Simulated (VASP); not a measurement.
# NbP (Pm-3m) in VASP: further runs, part 2 of 2

VASP 6.6.1. Earlier steps stand in the parts before.

**4. Single point, PBEsol**

This run uses another cell than the first one, of 14.61 Å³/atom.

Input file INCAR:

```
SYSTEM = NbP
  ALGO = Normal
  EDIFF = 1E-6
  ENCUT = 500
  GGA = PS
  GGA_COMPAT = .FALSE.
  ISIF = 2
  ISMEAR = -1
  LASPH = .TRUE.
  LCHARG = .FALSE.
  LREAL = .FALSE.
  LWAVE = .FALSE.
  NBANDS = 16
  NELM = 120
  PREC = Accurate
  SIGMA = 0.03
```

Input file KPOINTS:

```
k-points
0
G
  6 6 6
  0 0 0
```

Input file POSCAR:

```
NbP
1.0
    3.0802612445      0.0000000000      0.0000000000
    0.0000000000      3.0802612445      0.0000000000
    0.0000000000      0.0000000000      3.0802612445
Nb P
1 1
Direct
    0.0000000000      0.0000000000      0.0000000000
    0.5000000000      0.5000000000      0.5000000000
```

On the command line:

```console
$ cat potpaw_PBE.64/Nb_sv/POTCAR potpaw_PBE.64/P/POTCAR > POTCAR
$ mpirun -np 1 vasp_std > vasp.out
```

Run time: 7 s. Hardware: 1 thread of Intel Xeon (Emerald Rapids), shared host; peak memory 0.14 GiB.

Results (log left out):

```yaml
Free_energy: -18.2267 eV
Pressure: -0.2 GPa
Band_gap_on_the_k_mesh: zero (bands 9 and 10 overlap by 4.21 eV)
```

Levels at points of the mesh, in eV from the Fermi level:
| k point | band 5 | band 6 | band 7 | band 8 | band 9 | band 10 | band 11 | band 12 | band 13 | band 14 |
| --- | --- | --- | --- | --- | --- | --- | --- | --- | --- | --- |
| (0.00, 0.00, 0.00) | -13.88 | -3.62 | -3.62 | -0.01 | -0.01 | -0.01 | 1.70 | 1.70 | 1.70 | 6.79 |
| (0.50, 0.00, 0.00) | -11.21 | -7.92 | -2.67 | -2.67 | -2.37 | 2.25 | 3.54 | 4.63 | 6.54 | 6.54 |
| (0.50, 0.50, 0.00) | -11.21 | -4.75 | -4.75 | -3.01 | -0.44 | -0.44 | 1.60 | 2.47 | 3.83 | 6.37 |
| (0.50, 0.50, 0.50) | -8.28 | -6.91 | -6.91 | -6.91 | 3.48 | 3.48 | 3.48 | 3.99 | 3.99 | 6.98 |

Caveat: the PAW data sets were made with another functional, which shifts forces and pressure a little.

**5. Relaxation of cell and atoms, PBEsol**

This run uses another cell than the first one, of 16.10 Å³/atom.

Input file INCAR:

```
SYSTEM = NbP
  ALGO = Normal
  EDIFF = 1E-7
  EDIFFG = -0.01
  ENCUT = 500
  GGA = PS
  GGA_COMPAT = .FALSE.
  IBRION = 2
  ISIF = 3
  ISMEAR = -1
  LASPH = .TRUE.
  LCHARG = .FALSE.
  LREAL = .FALSE.
  LWAVE = .FALSE.
  NELM = 120
  NELMIN = 4
  NSW = 100
  PREC = Accurate
  SIGMA = 0.03
```

KPOINTS is that of step 4.

Input file POSCAR:

```
NbP
1.0
    3.1816077200      0.0000000000      0.0000000000
    0.0000000000      3.1816077200      0.0000000000
    0.0000000000      0.0000000000      3.1816077200
Nb P
1 1
Direct
    0.0000000000      0.0000000000      0.0000000000
    0.5000000000      0.5000000000      0.5000000000
```

Potentials or basis: VASP PAW PBE potentials, release 64 (Nb_sv, P).

On the command line:

```console
$ cat potpaw_PBE.64/Nb_sv/POTCAR potpaw_PBE.64/P/POTCAR > POTCAR
$ mpirun -np 1 vasp_std > vasp.out
```

OUTCAR:

```text
SYSTEM = NbP
   EDIFF = 1E-7
   EDIFFG = -0.01
   ENCUT = 500
   GGA = PS
   IBRION = 2
   ISIF = 3
   ISMEAR = -1
   LASPH = .TRUE.
   LREAL = .FALSE.
   NELM = 120
   NELMIN = 4
   NSW = 100
   PREC = Accurate

 ion  position               nearest neighbor table
   1  0.000  0.000  0.000-   2 2.76   2 2.76   2 2.76   2 2.76   2 2.76   2 2.76   2 2.76   2 2.76

   2  0.500  0.500  0.500-   1 2.76   1 2.76   1 2.76   1 2.76   1 2.76   1 2.76   1 2.76   1 2.76

  LATTYP: Found a simple cubic cell.
 ALAT       =     3.1816077200

  Lattice vectors:

 A1 = (   3.1816077200,   0.0000000000,   0.0000000000)
 A2 = (   0.0000000000,   3.1816077200,   0.0000000000)
 A3 = (   0.0000000000,   0.0000000000,   3.1816077200)

Analysis of symmetry for initial positions (statically):
=====================================================================
 Subroutine PRICEL returns:
 Original cell was already a primitive cell.

 Routine SETGRP: Setting up the symmetry group for a
 simple cubic supercell.

 Subroutine GETGRP returns: Found 48 space group operations
 (whereof 48 operations were pure point group operations)
 out of a pool of 48 trial point group operations.

The static configuration has the point symmetry O_h .

Analysis of symmetry for dynamics (positions and initial velocities):
=====================================================================
 Subroutine PRICEL returns:
 Original cell was already a primitive cell.

 Routine SETGRP: Setting up the symmetry group for a
 simple cubic supercell.

 Subroutine GETGRP returns: Found 48 space group operations
 (whereof 48 operations were pure point group operations)
 out of a pool of 48 trial point group operations.

The dynamic configuration has the point symmetry O_h .

 Subroutine INISYM returns: Found 48 space group operations
 (whereof 48 operations are pure point group operations),
 and found     1 'primitive' translations

----------------------------------------------------------------------------------------

                                     Primitive cell

  volume of cell :      32.2062

  direct lattice vectors                    reciprocal lattice vectors
     3.181607720  0.000000000  0.000000000     0.314306504  0.000000000  0.000000000
     0.000000000  3.181607720  0.000000000     0.000000000  0.314306504  0.000000000
     0.000000000  0.000000000  3.181607720     0.000000000  0.000000000  0.314306504

  length of vectors
     3.181607720  3.181607720  3.181607720     0.314306504  0.314306504  0.314306504

  position of ions in fractional coordinates (direct lattice)
     0.000000000  0.000000000  0.000000000
     0.500000000  0.500000000  0.500000000

  ion indices of the primitive-cell ions
   primitive index   ion index
                 1           1
                 2           2

----------------------------------------------------------------------------------------

 KPOINTS: k-points

Automatic generation of k-mesh.
 Grid dimensions read from file:
 generate k-points for:    6    6    6

 Generating k-lattice:

  Cartesian coordinates                     Fractional coordinates (reciprocal lattice)
     0.052384417  0.000000000  0.000000000     0.166666667  0.000000000  0.000000000
     0.000000000  0.052384417  0.000000000     0.000000000  0.166666667  0.000000000
     0.000000000  0.000000000  0.052384417     0.000000000  0.000000000  0.166666667

  Length of vectors
     0.052384417  0.052384417  0.052384417

  Shift w.r.t. Gamma in fractional coordinates (k-lattice)
     0.000000000  0.000000000  0.000000000

 Subroutine IBZKPT returns following result:
 ===========================================

 Found     20 irreducible k-points:

 Following reciprocal coordinates:
            Coordinates               Weight
  0.000000  0.000000  0.000000      1.000000
  0.166667  0.000000  0.000000      6.000000
  0.333333  0.000000  0.000000      6.000000
  0.500000  0.000000  0.000000      3.000000
  0.166667  0.166667  0.000000     12.000000
  0.333333  0.166667  0.000000     24.000000
[... 12 lines left out ...]
  0.500000  0.500000  0.333333      6.000000
  0.500000  0.500000  0.500000      1.000000
   k-points           NKPTS =     20   k-points in BZ     NKDIM =     20   number of bands    NBANDS=     13
   number of dos      NEDOS =    301   number of ions     NIONS =      2
   total plane-waves  NPLWV =  13824
   dimension x,y,z NGX =    24 NGY =   24 NGZ =   24
   dimension x,y,z NGXF=    48 NGYF=   48 NGZF=   48
   ions per type =               1   1
   NGX,Y,Z   is equivalent  to a cutoff of  12.54, 12.54, 12.54 a.u.
   NGXF,Y,Z  is equivalent  to a cutoff of  25.08, 25.08, 25.08 a.u.
 SYSTEM =  NbP
   PREC   = accura    normal or accurate (medium, high low for compatibility)
   ISTART =      0    job   : 0-new  1-cont  2-samecut
   ICHARG =      2    charge: 1-file 2-atom 10-const
   ISPIN  =      1    spin polarized calculation?
   LNONCOLLINEAR =      F non collinear calculations
   LSORBIT =      F    spin-orbit coupling
   LASPH  =      T    aspherical Exc in radial PAW
   ENCUT  =  500.0 eV  36.75 Ry    6.06 a.u.   5.80  5.80  5.80*2*pi/ulx,y,z
   NELM   =    120;   NELMIN=  4; NELMDL= -5     # of ELM steps
   EDIFF  = 0.1E-06   stopping-criterion for ELM
   LREAL  =      F    real-space projection
   EDIFFG = -.1E-01   stopping-criterion for IOM
   NSW    =    100    number of steps for IOM
   IBRION =      2    ionic relax: 0-MD 1-quasi-New 2-CG
   NFREE  =      1    steps in history (QN), initial steepest desc. (CG)
   ISIF   =      3    stress and relaxation
   ISYM   =      2    0-nonsym 1-usesym 2-fastsym
   POTIM  = 0.5000    time-step for ionic-motion
   TEBEG  =    0.0;   TEEND  =   0.0 temperature during run
   PSTRESS=    0.0 pullay stress
   NELECT =      18.0000    total number of electrons
   NUPDOWN=      -1.0000    fix difference up-down
   EMIN   =  10.00;   EMAX   =-10.00  energy-range for DOS
   EFERMI =   0.00;   METHOD = LEGACY
   ISMEAR =    -1;   SIGMA  =   0.03  broadening in eV -4-tet -1-fermi 0-gaus
   EFERMI_NEDOS =   21; number of points for ismear=-14 and -15
   IALGO  =     38    algorithm
   IMIX   =      4    mixing-type and parameters
     AMIX     =   0.40;   BMIX     =  1.00
     AMIX_MAG =   1.60;   BMIX_MAG =  1.00
  volume/ion in A,a.u.               =      16.10       108.67
  Fermi-wavevector in a.u.,A,eV,Ry     =   1.348504  2.548304 24.741706  1.818464
  Thomas-Fermi vector in A             =   2.476168
   LORBIT       =      0    0 simple, 1 ext, 2 COOP (PROOUT), +10 PAW based schemes
   GGA     = PS    functional components
   LHFCALC =     F    Hartree Fock is set to
   AEXX    =    0.0000 exact exchange contribution
   IVDW    =     0    specifies the selected vdW correction
   LEPSILON=     F    determine dielectric tensor
   LRPA    =     F    only Hartree local field effects (RPA)
 conjugate gradient relaxation of ions
 non-spin polarized calculation
  energy-cutoff  :      500.00
  volume of cell :       32.21
 maximum number of plane-waves:       840
 NGX is ok and might be reduce to    24

--------------------------------------- Ionic step        1  -------------------------------------------

 number of electron      18.0000001 magnetization

 Free energy of the ion-electron system (eV)
  ---------------------------------------------------
  ext. energy  EPLUGINS =         0.00000000
  ---------------------------------------------------
  free energy    TOTEN  =       -18.06150597 eV

  energy without entropy =      -18.05320638  energy(sigma->0) =      -18.05735617

------------------------ aborting loop because EDIFF is reached ----------------------------------------

  FORCE on cell =-STRESS in cart. coord.  units (eV):
  Direction    XX          YY          ZZ          XY          YZ          ZX
  --------------------------------------------------------------------------------------
  -------------------------------------------------------------------------------------
  Total       -3.2920341     -3.2920341     -3.2920341      0.0000000     -0.0000000      0.0000000
  in kB     -163.7702488   -163.7702488   -163.7702488      0.0000000     -0.0000000      0.0000000
  external PRESSURE =    -163.7702488 kB  Pullay stress =       0.0000000 kB
[... 201 lines left out ...]
  energy  without entropy=      -18.2195527260  energy(sigma->0) =      -18.22399995

--------------------------------------- Ionic step        7  -------------------------------------------

 number of electron      17.9999997 magnetization

 Free energy of the ion-electron system (eV)
  ---------------------------------------------------
  ext. energy  EPLUGINS =         0.00000000
  ---------------------------------------------------
  free energy    TOTEN  =       -18.22850764 eV

  energy without entropy =      -18.21959224  energy(sigma->0) =      -18.22404994

 E-fermi :  12.6031     XC(G=0): -12.6646

 val. band max:       12.5914283475   @ k =   0.0000   0.0000   0.0000
 cond. band min:      12.6193570256   @ k =   0.3333   0.3333   0.0000
 fundamental gap:      0.0279286781
 Fermi energy:        12.6030949626

 k-point     1 :       0.0000    0.0000    0.0000
  band No.  band energies     occupation
      1     -42.6727      2.00000
      2     -18.5626      2.00000
      3     -18.5626      2.00000
      4     -18.5626      2.00000
      5      -1.2784      2.00000
      6       8.9783      2.00000
      7       8.9783      2.00000
      8      12.5914      1.19203
      9      12.5914      1.19203
     10      12.5914      1.19203
     11      14.3046      0.00000
     12      14.3046      0.00000
     13      14.3046      0.00000
[... 331 lines left out ...]
  FREE ENERGIE OF THE ION-ELECTRON SYSTEM (eV)
  ---------------------------------------------------
  free  energy   TOTEN  =       -18.2285076408 eV

  energy  without entropy=      -18.2195922440  energy(sigma->0) =      -18.22404994

 reached required accuracy - stopping structural energy minimisation
```

CONTCAR:

```text
NbP
   1.00000000000000
     3.0793748183337795    0.0000000000000000   -0.0000000000000000
     0.0000000000000000    3.0793748183337795    0.0000000000000000
     0.0000000000000000    0.0000000000000000    3.0793748183337795
  Nb              P
     1     1
Direct
     0.0000000000000000    0.0000000000000000    0.0000000000000000
     0.5000000000000000    0.5000000000000000    0.5000000000000000

  0.00000000E+00  0.00000000E+00  0.00000000E+00
  0.00000000E+00  0.00000000E+00  0.00000000E+00
```

It took 48 s on 1 thread of Intel Xeon 8481C, shared host; peak memory 0.15 GiB.

Results:

| Quantity | Value |
| --- | --- |
| Free energy | -18.2285 eV |
| Relaxed volume | 14.60 Å³/atom |
| Relaxed cell | a = 3.079 Å, b = 3.079 Å, c = 3.079 Å, α = 90.00°, β = 90.00°, γ = 90.00° |
| Space group after relaxing (to 0.1 Å) | Pm-3m (No. 221) |
| Energy gained by relaxing | 83.5 meV/atom |
| Ionic steps | 7 |
| Pressure after relaxing | 0.0 GPa |
| Band gap on the k mesh | zero (bands 9 and 10 overlap by 4.21 eV) |

The path:
```
step  energy change (eV)  largest force (eV/Å)  pressure (GPa)  volume (Å³)
   1              0.0000                0.0000          -16.38        32.21
   2              0.2974                0.0000           41.63        25.13
   3             -0.1667                0.0000           -0.78        29.31
   4             -0.1670                0.0000           -0.14        29.22
   5             -0.1670                0.0000            0.27        29.16
   6             -0.1669                0.0000           -0.35        29.25
   7             -0.1670                0.0000            0.00        29.20
```

Final structure:
```yaml
crystal:
  lattice:
    - [3.07937, 0.00000, 0.00000]
    - [0.00000, 3.07937, 0.00000]
    - [0.00000, 0.00000, 3.07937]
  atoms:
    - { symbol: Nb, position: [0.00000, 0.00000, 0.00000] }
    - { symbol: P, position: [0.50000, 0.50000, 0.50000] }
```

Levels at points of the mesh, in eV from the Fermi level:
```csv
k point,band 7,band 8,band 9,band 10,band 11,band 12
"(0.00, 0.00, 0.00)",-3.62,-0.01,-0.01,-0.01,1.70,1.70
"(0.50, 0.00, 0.00)",-2.68,-2.68,-2.37,2.25,3.54,4.63
"(0.50, 0.50, 0.00)",-4.75,-3.02,-0.44,-0.44,1.61,2.48
"(0.50, 0.50, 0.50)",-6.92,-6.92,3.49,3.49,3.49,3.99
```

Caveat: the PAW data sets were made with another functional, which shifts forces and pressure a little.

**6. The runs side by side**

| task | level | cell | k mesh | cutoff (eV) | gap on the mesh (eV) | pressure (GPa) |
| --- | --- | --- | --- | --- | --- | --- |
| single point | r2SCAN+rVV10 | a = 3.101 Å, 2 atoms | 8 × 8 × 8 | 550 | none | -0.1 |
| single point | r2SCAN+rVV10 | a = 3.101 Å, 2 atoms | 10 × 10 × 10 | 550 | none | 0.1 |
| single point | PBEsol | a = 3.080 Å, 2 atoms | 6 × 6 × 6 | 500 | none | -0.2 |
| relaxation of cell and atoms | PBEsol | relaxed from a = 3.182 Å, 2 atoms | 6 × 6 × 6 | 500 | none | 0.0 |

Alike in all rows: potentials or basis VASP PAW PBE potentials, release 64 (Nb_sv, P); no spin polarisation; smearing fermi-dirac 0.03 eV.

Caveats: the PAW data sets were made with another functional, which shifts forces and pressure a little.

Absolute energies hang on the potentials; compare differences alone.

The gap in the log of VASP goes by the Fermi energy; the results here count the filled bands.